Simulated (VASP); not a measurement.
# GeRh (P2_13) in VASP: electric field gradients with LDA

Aim: the electric field gradients of GeRh with LDA.

All numbers are computed with VASP 6.6.1; they aren't measurements. Logs are shortened: lines on timing, memory, paths and dates and some standing lists are left out, and cuts for length are marked.

## 1. The cell of the first run

It takes space group P2_13 (No. 198, cubic). The conventional cell has a = 4.811 Å, b = 4.811 Å, c = 4.811 Å, α = 90.00°, β = 90.00°, γ = 90.00°. Ge (site symmetry 3) has 7 Rh at 2.44 to 2.75 Å and 6 Ge at 2.99 Å within 3.2 Å. Within 3.2 Å of Rh (site symmetry 3) lie 7 Ge at 2.44 to 2.75 Å and 6 Rh at 2.95 Å.

## 2. Electric field gradients, LDA

File INCAR:

```
SYSTEM = GeRh
ALGO     = Normal         ! electronic algorithm
EDIFF    = 1E-8           ! SCF threshold, eV
ENCUT    = 410            ! plane-wave cutoff, eV
GGA_COMPAT= .False.      
ISIF     = 2              ! what is computed and relaxed
ISMEAR   = 0              ! smearing method
LASPH    = .True.         ! aspherical terms in the spheres
LCHARG   = .False.        ! write CHGCAR
LEFG     = .True.       
LREAL    = .False.        ! projectors in reciprocal space
LWAVE    = .False.        ! write WAVECAR
NBANDS   = 68             ! bands
NELM     = 120            ! most SCF steps
PREC     = Accurate       ! precision mode
SIGMA    = 0.05           ! smearing width, eV
```

File KPOINTS:

```
k-points
0
Gamma
  8 8 8
  0 0 0
```

File POSCAR:

```
GeRh
1.0
    4.8113602952      0.0000000000      0.0000000000
    0.0000000000      4.8113602952      0.0000000000
    0.0000000000      0.0000000000      4.8113602952
Ge Rh
4 4
Direct
    0.1621240309      0.3378759691      0.6621240309
    0.3378759691      0.6621240309      0.1621240309
    0.6621240309      0.1621240309      0.3378759691
    0.8378759691      0.8378759691      0.8378759691
    0.8695522456      0.6304477544      0.3695522456
    0.6304477544      0.3695522456      0.8695522456
    0.3695522456      0.8695522456      0.6304477544
    0.1304477544      0.1304477544      0.1304477544
```

Potentials or basis: VASP PAW LDA potentials, release 64 (Ge_d, Rh_pv).

Run with:

```
cat potpaw_LDA.64/Ge_d/POTCAR potpaw_LDA.64/Rh_pv/POTCAR > POTCAR
mpirun -np 1 vasp_std > vasp.out
```

OUTCAR:

```text
SYSTEM = GeRh
   EDIFF = 1E-8
   ENCUT = 410
   ISIF = 2
   ISMEAR = 0
   LASPH = .True.
   LREAL = .False.
   NELM = 120
   PREC = Accurate

 ion  position               nearest neighbor table
   1  0.162  0.338  0.662-   5 2.44   6 2.47   7 2.47   8 2.47   7 2.75   8 2.75   6 2.75
   2  0.338  0.662  0.162-   6 2.44   5 2.47   7 2.47   8 2.47   5 2.75   7 2.75   8 2.75
   3  0.662  0.162  0.338-   7 2.44   6 2.47   5 2.47   8 2.47   6 2.75   5 2.75   8 2.75
   4  0.838  0.838  0.838-   8 2.44   6 2.47   7 2.47   5 2.47   6 2.75   5 2.75   7 2.75
   5  0.870  0.630  0.370-   1 2.44   2 2.47   3 2.47   4 2.47   3 2.75   4 2.75   2 2.75   8 2.95
                             6 2.95   6 2.95   8 2.95   7 2.95   7 2.95
   6  0.630  0.370  0.870-   2 2.44   1 2.47   3 2.47   4 2.47   1 2.75   3 2.75   4 2.75   8 2.95
                             5 2.95   5 2.95   7 2.95   7 2.95   8 2.95
   7  0.370  0.870  0.630-   3 2.44   2 2.47   1 2.47   4 2.47   2 2.75   1 2.75   4 2.75   8 2.95
                             8 2.95   5 2.95   6 2.95   6 2.95   5 2.95
   8  0.130  0.130  0.130-   4 2.44   2 2.47   3 2.47   1 2.47   2 2.75   1 2.75   3 2.75   5 2.95
                             6 2.95   7 2.95   7 2.95   5 2.95   6 2.95

  LATTYP: Found a simple cubic cell.
 ALAT       =     4.8113602952

  Lattice vectors:

 A1 = (   4.8113602952,   0.0000000000,   0.0000000000)
 A2 = (   0.0000000000,   4.8113602952,   0.0000000000)
 A3 = (   0.0000000000,   0.0000000000,   4.8113602952)

Analysis of symmetry for initial positions (statically):
=====================================================================
 Subroutine PRICEL returns:
 Original cell was already a primitive cell.

 Routine SETGRP: Setting up the symmetry group for a
 simple cubic supercell.

 Subroutine GETGRP returns: Found 12 space group operations
 (whereof  3 operations were pure point group operations)
 out of a pool of 48 trial point group operations.

The static configuration has the point symmetry C_3 .
 The point group associated with its full space group is T   .

Analysis of symmetry for dynamics (positions and initial velocities):
=====================================================================
 Subroutine PRICEL returns:
 Original cell was already a primitive cell.

 Routine SETGRP: Setting up the symmetry group for a
 simple cubic supercell.

 Subroutine GETGRP returns: Found 12 space group operations
 (whereof  3 operations were pure point group operations)
 out of a pool of 48 trial point group operations.

The dynamic configuration has the point symmetry C_3 .
 The point group associated with its full space group is T   .

 Subroutine INISYM returns: Found 12 space group operations
 (whereof  3 operations are pure point group operations),
 and found     1 'primitive' translations

----------------------------------------------------------------------------------------

                                     Primitive cell

  volume of cell :     111.3791

  direct lattice vectors                    reciprocal lattice vectors
     4.811360295  0.000000000  0.000000000     0.207841429  0.000000000  0.000000000
     0.000000000  4.811360295  0.000000000     0.000000000  0.207841429  0.000000000
     0.000000000  0.000000000  4.811360295     0.000000000  0.000000000  0.207841429

  length of vectors
     4.811360295  4.811360295  4.811360295     0.207841429  0.207841429  0.207841429

  position of ions in fractional coordinates (direct lattice)
     0.162124031  0.337875969  0.662124031
     0.337875969  0.662124031  0.162124031
     0.662124031  0.162124031  0.337875969
     0.837875969  0.837875969  0.837875969
     0.869552246  0.630447754  0.369552246
     0.630447754  0.369552246  0.869552246
     0.369552246  0.869552246  0.630447754
     0.130447754  0.130447754  0.130447754

  ion indices of the primitive-cell ions
   primitive index   ion index
                 1           1
                 2           2
                 3           3
                 4           4
                 5           5
                 6           6
[... 82 lines left out ...]
   POTIM  = 0.5000    time-step for ionic-motion
   TEBEG  =    0.0;   TEEND  =   0.0 temperature during run
   PSTRESS=    0.0 pullay stress
   NELECT =     116.0000    total number of electrons
   NUPDOWN=      -1.0000    fix difference up-down
   EMIN   =  10.00;   EMAX   =-10.00  energy-range for DOS
   EFERMI =   0.00;   METHOD = LEGACY
   ISMEAR =     0;   SIGMA  =   0.05  broadening in eV -4-tet -1-fermi 0-gaus
   EFERMI_NEDOS =   21; number of points for ismear=-14 and -15
   IALGO  =     38    algorithm
   IMIX   =      4    mixing-type and parameters
     AMIX     =   0.40;   BMIX     =  1.00
     AMIX_MAG =   1.60;   BMIX_MAG =  1.00
  volume/ion in A,a.u.               =      13.92        93.95
  Fermi-wavevector in a.u.,A,eV,Ry     =   1.659433  3.135873 37.466588  2.753717
  Thomas-Fermi vector in A             =   2.746842
   LORBIT       =      0    0 simple, 1 ext, 2 COOP (PROOUT), +10 PAW based schemes
   GGA     = CA    functional components
   LHFCALC =     F    Hartree Fock is set to
   AEXX    =    0.0000 exact exchange contribution
   IVDW    =     0    specifies the selected vdW correction
   LEPSILON=     F    determine dielectric tensor
   LRPA    =     F    only Hartree local field effects (RPA)
 non-spin polarized calculation
 Gauss-broadening in eV      SIGMA  =   0.05
  energy-cutoff  :      410.00
  volume of cell :      111.38
 maximum number of plane-waves:      2176
   NGX = 15   NGY = 15   NGZ = 15

 number of electron     115.9999891 magnetization

 Free energy of the ion-electron system (eV)
  ---------------------------------------------------
  ext. energy  EPLUGINS =         0.00000000
  ---------------------------------------------------
  free energy    TOTEN  =       -59.87123955 eV

  energy without entropy =      -59.86965662  energy(sigma->0) =      -59.87044808

 E-fermi :  10.8610     XC(G=0): -13.6862

 val. band max:       10.8578058074   @ k =   0.1250   0.1250   0.1250
 cond. band min:      11.0118096422   @ k =   0.5000   0.3750   0.3750
 fundamental gap:      0.1540038348
 Fermi energy:        10.8610027996

 k-point     1 :       0.0000    0.0000    0.0000
  band No.  band energies     occupation
      1     -35.5021      2.00000
      2     -35.5021      2.00000
      3     -35.5021      2.00000
      4     -35.4751      2.00000
      5     -35.4751      2.00000
      6     -35.4751      2.00000
[... 1693 lines left out ...]
     67      15.8573      0.00000
     68      16.4000      0.00000

 [... further k-points ...]

------------------------ aborting loop because EDIFF is reached ----------------------------------------

  FORCE on cell =-STRESS in cart. coord.  units (eV):
  Direction    XX          YY          ZZ          XY          YZ          ZX
  --------------------------------------------------------------------------------------
  -------------------------------------------------------------------------------------
  Total        0.0858044      0.0858044      0.0858044      0.0000000      0.0000000      0.0000000
  in kB        1.2342880      1.2342880      1.2342880      0.0000000      0.0000000      0.0000000
  external PRESSURE =       1.2342880 kB  Pullay stress =       0.0000000 kB

 VOLUME and BASIS-vectors are now :
 -----------------------------------------------------------------------------
  energy-cutoff  :      410.00
  volume of cell :      111.38
      direct lattice vectors                 reciprocal lattice vectors
     4.811360295  0.000000000  0.000000000     0.207841429  0.000000000  0.000000000
     0.000000000  4.811360295  0.000000000     0.000000000  0.207841429  0.000000000
     0.000000000  0.000000000  4.811360295     0.000000000  0.000000000  0.207841429

 POSITION                                       TOTAL-FORCE (eV/Angst)
 -----------------------------------------------------------------------------------
      0.78004      1.62564      3.18572        -0.016516      0.016516     -0.016516
      1.62564      3.18572      0.78004         0.016516     -0.016516     -0.016516
      3.18572      0.78004      1.62564        -0.016516     -0.016516      0.016516
      4.03132      4.03132      4.03132         0.016516      0.016516      0.016516
      4.18373      3.03331      1.77805        -0.024466      0.024466     -0.024466
      3.03331      1.77805      4.18373         0.024466     -0.024466     -0.024466
      1.77805      4.18373      3.03331        -0.024466     -0.024466      0.024466
      0.62763      0.62763      0.62763         0.024466      0.024466      0.024466
 -----------------------------------------------------------------------------------
    total drift:                               -0.000000      0.000000      0.000000

  FREE ENERGIE OF THE ION-ELECTRON SYSTEM (eV)
  ---------------------------------------------------
  free  energy   TOTEN  =       -59.8712395489 eV

  energy  without entropy=      -59.8696566165  energy(sigma->0) =      -59.87044808

 Electric field gradients (V/A^2)
---------------------------------------------------------------------
 ion       V_xx      V_yy      V_zz      V_xy      V_xz      V_yz
---------------------------------------------------------------------
   1      -0.000    -0.000    -0.000    44.963   -44.963    44.963
   2      -0.000    -0.000    -0.000    44.963    44.963   -44.963
   3      -0.000    -0.000    -0.000   -44.963    44.963    44.963
   4      -0.000    -0.000    -0.000   -44.963   -44.963   -44.963
   5       0.000     0.000     0.000    -9.443     9.443    -9.443
   6       0.000     0.000     0.000    -9.443    -9.443     9.443
   7       0.000     0.000     0.000     9.443    -9.443    -9.443
   8       0.000     0.000     0.000     9.443     9.443     9.443
---------------------------------------------------------------------

 Electric field gradients after diagonalization (V/A^2)
 (convention: |V_zz| > |V_xx| > |V_yy|)
----------------------------------------------------------------------
 ion       V_xx      V_yy      V_zz     asymmetry (V_yy - V_xx)/ V_zz
----------------------------------------------------------------------
   1      44.963    44.963   -89.927       0.000
   2      44.963    44.963   -89.927       0.000
   3      44.963    44.963   -89.927       0.000
   4      44.963    44.963   -89.927       0.000
   5      -9.443    -9.443    18.885       0.000
   6      -9.443    -9.443    18.885       0.000
   7      -9.443    -9.443    18.885       0.000
   8      -9.443    -9.443    18.885       0.000
----------------------------------------------------------------------

           NMR quadrupolar parameters

 Cq : quadrupolar parameter    Cq=e*Q*V_zz/h
 eta: asymmetry parameters     (V_yy - V_xx)/ V_zz
 Q  : nuclear electric quadrupole moment in mb (millibarn)
----------------------------------------------------------------------
 ion       Cq(MHz)       eta       Q (mb)
----------------------------------------------------------------------
   1      -0.217       0.000       1.000
   2      -0.217       0.000       1.000
   3      -0.217       0.000       1.000
   4      -0.217       0.000       1.000
   5       0.046       0.000       1.000
   6       0.046       0.000       1.000
   7       0.046       0.000       1.000
   8       0.046       0.000       1.000
----------------------------------------------------------------------
```

Run time: 2.4 min. Hardware: 1 thread of Intel Xeon (Emerald Rapids), shared host; peak memory 0.28 GiB.

What came out:

```yaml
Free_energy: -59.8712 eV
Pressure: 0.1 GPa
Largest_force: 0.042 eV/Å
Band_gap_on_the_k_mesh: zero (bands 58 and 59 overlap by 0.50 eV)
Largest_electric_field_gradient_by_atom: Ge -89.9; Rh +18.9 V/Å²
```

Forces on the atoms (eV/Å):
```
Ge  -0.017  0.017 -0.017
Ge   0.017 -0.017 -0.017
Ge  -0.017 -0.017  0.017
Ge   0.017  0.017  0.017
Rh  -0.024  0.024 -0.024
Rh   0.024 -0.024 -0.024
Rh  -0.024 -0.024  0.024
Rh   0.024  0.024  0.024
```

Electric field gradients, principal values (V/Å²):
```
atom   least  middle  greatest (by size)
1 Ge  44.963  44.963             -89.927
2 Ge  44.963  44.963             -89.927
3 Ge  44.963  44.963             -89.927
4 Ge  44.963  44.963             -89.927
5 Rh  -9.443  -9.443              18.885
6 Rh  -9.443  -9.443              18.885
7 Rh  -9.443  -9.443              18.885
8 Rh  -9.443  -9.443              18.885
```

Caveat: without QUAD_EFG the Cq values of the log hold for a quadrupole moment of 1 mb, not for the nuclei.

The gap in the log of VASP goes by the Fermi energy; the results here count the filled bands.